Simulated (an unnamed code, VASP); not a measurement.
# YIn3N4: VASP beside the unnamed code

Contents of POSCAR:

```
YIn3N4
1.0
    3.6529447462      0.0000000000      0.0000000000
   -1.8264723731      3.1635429488      0.0000000000
    0.0000000000      0.0000000000     11.5734779756
In Y N
3 1 4
Direct
    0.3333333333      0.6666666667      0.0036310878
    0.3333333333      0.6666666667      0.4937375153
    0.6666666667      0.3333333333      0.2485443769
    0.6666666667      0.3333333333      0.7444722951
    0.3333333333      0.6666666667      0.1934604136
    0.3333333333      0.6666666667      0.6825012047
    0.6666666667      0.3333333333      0.4386406405
    0.6666666667      0.3333333333      0.9450124660
```

Contents of INCAR.step1:

```
SYSTEM = YIn3N4
  PREC = Accurate
  ENCUT = 520
  ISMEAR = 0
  SIGMA = 0.01
  LREAL = .False.
  LASPH = .True.
  NELM = 100
  NBANDS = 45
  GGA = PE
  ALGO = Normal
  EDIFF = 1E-4
  LWAVE = .True.
  LCHARG = .False.
```

Contents of INCAR.step2:

```
SYSTEM = YIn3N4
  PREC = Accurate
  ENCUT = 520
  EDIFF = 1E-7
  ISMEAR = 0
  SIGMA = 0.01
  LREAL = .False.
  LASPH = .True.
  NELM = 100
  ALGO = Normal
  ISIF = 2
  LWAVE = .False.
  LCHARG = .False.
  METAGGA = R2SCAN
  LMIXTAU = .True.
  NBANDS = 45
  ISTART = 1
```

The input KPOINTS:

```
Automatic mesh
0
Gamma
  6 6 2
  0 0 0
```

Input for the unnamed code:

```yaml
crystal:
  lattice:
    - [3.6529447462, 0.0, 0.0]
    - [-1.8264723731, 3.1635429488, 0.0]
    - [0.0, 0.0, 11.5734779756]
  atoms:
    - { symbol: In, position: [0.3333333333, 0.6666666667, 0.0036310878] }
    - { symbol: In, position: [0.3333333333, 0.6666666667, 0.4937375153] }
    - { symbol: In, position: [0.6666666667, 0.3333333333, 0.2485443769] }
    - { symbol: "Y", position: [0.6666666667, 0.3333333333, 0.7444722951] }
    - { symbol: "N", position: [0.3333333333, 0.6666666667, 0.1934604136] }
    - { symbol: "N", position: [0.3333333333, 0.6666666667, 0.6825012047] }
    - { symbol: "N", position: [0.6666666667, 0.3333333333, 0.4386406405] }
    - { symbol: "N", position: [0.6666666667, 0.3333333333, 0.945012466] }
kpoints:
  mp_grid: { grid: [6, 6, 2] }
hamiltonian:
  xc: r2scan
scf:
  occupations: { method: fixed }
  n_extra_bands: 6
output:
  forces: true
  stress: true
  eigenvalues: true
```

Alike in both runs: task single point; functional r2SCAN; k mesh 6 × 6 × 2; no spin polarisation.

|  | VASP | unnamed code |
| --- | --- | --- |
| version | VASP 6.6.1 | unnamed code |
| potentials or method | VASP PAW PBE potentials, release 64 (In_d, Y_sv, N) | plane waves, PAW |
| plane-wave cutoff (eV) | 520 | 500 |
| occupations | gaussian, width 0.01 eV | fixed |
| valence electrons in the cell | 70 | 70 |

```csv
,VASP,unnamed code,unnamed code less VASP
gap on the k mesh at the Fermi level (eV),0.60,0.58,-0.015
pressure (GPa),-3.4,-3.7,-0.27
"traceless stress, the component that is largest in VASP (GPa)",0.13,0.10,-0.029
rms of the force components (eV/Å),0.028,0.025,-0.0028
```

VASP's potentials were made for PBE, not for r2SCAN. Atom by atom the forces differ by 0.008 eV/Å (rms over components).

How long it took:

- unnamed code: 8.9 s of wall time on 2 threads of an Arm Neoverse V2, started by `dft run input.yaml --threads 2 --pin off --max-ram 3686MiB --backend cpu --events-out ev --progress --plain --runs-dir out`.

Each time is that of a single run on a host shared with other jobs, which can slow it. A run may also have computed things that aren't shown. The unnamed code was a development build. These times show the scale of the cost.
